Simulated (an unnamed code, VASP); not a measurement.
# One calculation of GaN, two programs

File POSCAR:

```
GaN
1.0
    3.2308449063      0.0000000000      0.0000000000
   -1.6154224532      2.7979937646      0.0000000000
    0.0000000000      0.0000000000      5.0280883552
Ga N
2 2
Direct
    0.3333333333      0.6666666667      0.9991101046
    0.6666666667      0.3333333333      0.4991101046
    0.3333333333      0.6666666667      0.3758898954
    0.6666666667      0.3333333333      0.8758898954
```

INCAR.step1

```
SYSTEM = GaN
PREC = Accurate
ENCUT = 520
ISMEAR = 0
SIGMA = 0.05
LREAL = .FALSE.
LASPH = .TRUE.
NELM = 60
NBANDS = 26
GGA = PE
ALGO = Normal
EDIFF = 1E-4
LWAVE = .TRUE.
LCHARG = .FALSE.
```

File INCAR.step2:

```
SYSTEM = GaN
PREC = Accurate
ENCUT = 520
EDIFF = 1E-6
ISMEAR = 0
SIGMA = 0.05
LREAL = .FALSE.
LASPH = .TRUE.
NELM = 60
ALGO = Normal
ISIF = 2
LWAVE = .FALSE.
LCHARG = .FALSE.
METAGGA = R2SCAN
LMIXTAU = .TRUE.
NBANDS = 26
ISTART = 1
```

The input KPOINTS:

```
regular mesh
0
G
  12 12 6
  0 0 0
```

Input for the unnamed code:

```yaml
crystal:
  lattice:
    - [3.2308449063, 0.0, 0.0]
    - [-1.6154224532, 2.7979937646, 0.0]
    - [0.0, 0.0, 5.0280883552]
  atoms:
    - { symbol: Ga, position: [0.3333333333, 0.6666666667, 0.9991101046] }
    - { symbol: Ga, position: [0.6666666667, 0.3333333333, 0.4991101046] }
    - { symbol: "N", position: [0.3333333333, 0.6666666667, 0.3758898954] }
    - { symbol: "N", position: [0.6666666667, 0.3333333333, 0.8758898954] }
basis:
  ecutwfc: 500
kpoints:
  mp_grid: { grid: [12, 12, 6] }
hamiltonian:
  xc: r2scan
scf:
  occupations: { method: gaussian, width: 0.05 }
output:
  forces: true
  stress: true
  eigenvalues: true
```

Change from the starting cell: strain +0.015 along x and y, -0.030 along z, atoms carried along.

Alike in both runs: task single point; functional r2SCAN; k mesh 12 × 12 × 6; occupations gaussian, width 0.05 eV; no spin polarisation.

|  | VASP | unnamed code |
| --- | --- | --- |
| version | VASP 6.6.1 | unnamed code |
| potentials or method | VASP PAW PBE potentials, release 64 (Ga_d, N) | scalar-relativistic, plane waves, PAW |
| plane-wave cutoff (eV) | 520 | 500 |
| valence electrons in the cell | 36 | 36 |

The unnamed code gave:

| Quantity | Value |
| --- | --- |
| gap on the k mesh at the Fermi level (eV) | 2.34 |
| least direct gap on the mesh (eV) | 2.34 |
| pressure (GPa) | 0.7 |
| traceless stress, the component that is largest in VASP (GPa) | 12.48 |
| rms of the force components (eV/Å) | 0.327 |

Question: What did VASP give for the same quantities?

Answer: gap on the k mesh at the Fermi level (eV): 2.34; least direct gap on the mesh (eV): 2.34; pressure (GPa): 1.7; traceless stress, the component that is largest in VASP (GPa): 12.59; rms of the force components (eV/Å): 0.338.

VASP's potentials were made for PBE, not for r2SCAN. Atom by atom the forces differ by 0.011 eV/Å (rms over components). The functional is the same, so the differences come from potentials, cutoffs and numerics.

Time and hardware:

|  | unnamed code | VASP |
| --- | --- | --- |
| wall time | 7.7 s | not given |
| run on | 2 threads | 1 core |
| processor | virtual AMD Turin (Zen 5) | Intel Xeon Platinum 8488C (Sapphire Rapids) |
| launch command | `dft run input.yaml --threads 2 --pin off --max-ram 5120MiB --backend cpu --events-out ev --progress --plain --runs-dir out` | `mpirun -np 1 vasp_std > vasp.out` |

Each run was timed once on a shared host, so it is rough. A time includes anything else that the run computed. The unnamed code was a development build.
